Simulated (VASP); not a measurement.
Here is a VASP 6.6.1 calculation.

The input INCAR:

```
ALGO = Fast
EDIFF = 1E-6
ENCUT = 520
GGA = PE
ISIF = 2
ISMEAR = 0
LASPH = True
LCHARG = True
LELF = True
LREAL = False
LVHAR = True
LWAVE = False
NBANDS = 26
NELM = 80
PREC = Accurate
SIGMA = 0.2
```

File KPOINTS:

```
k-points
0
Gamma
  8 8 2
```

File POSCAR:

```
TaAl2
1.0
    2.8230746020      0.1297757793      0.0001175295
    0.1254135560      2.8223918403      0.0000488351
    0.0029115604     -0.0016238272     13.5407539026
Ta Al
2 4
Direct
   -0.0033442239     -0.0029410816      0.0000198859
    0.0033643760      0.0029646551      0.4999860026
    0.5043532608      0.5038381082      0.3468037768
    0.4958779114      0.4962519344      0.8468156170
    0.4955443094      0.4961835194      0.1531943089
    0.5042043662      0.5037028645      0.6531804088
```

Potentials or basis: VASP PAW PBE potentials, release 64 (Ta_pv, Al).

Command:

```bash
$ cat potpaw_PBE.64/Ta_pv/POTCAR potpaw_PBE.64/Al/POTCAR > POTCAR
$ mpirun -np 1 vasp_std > vasp.out
```

Question: What does it give for the band gap on the k mesh?

Answer: Zero (band 17 reaches 8.71 eV, above the bottom of band 18 at 5.05 eV).

Question: Predict the largest force.

Answer: 0.006 eV/Å.

Stress tensor (GPa, compression positive):
```
 0.03  0.05 -0.01
 0.05  0.09  0.01
-0.01  0.01 -0.06
```

Caveat: spin-orbit coupling is left out, which moves the levels of the heavy elements.

Run time: the PBE single point behind this (6 atoms in its input) took 3.1 min of wall time on one MPI rank of Intel Xeon Platinum 8259CL (Skylake/Cascade Lake). The host was shared, so the time is rough.
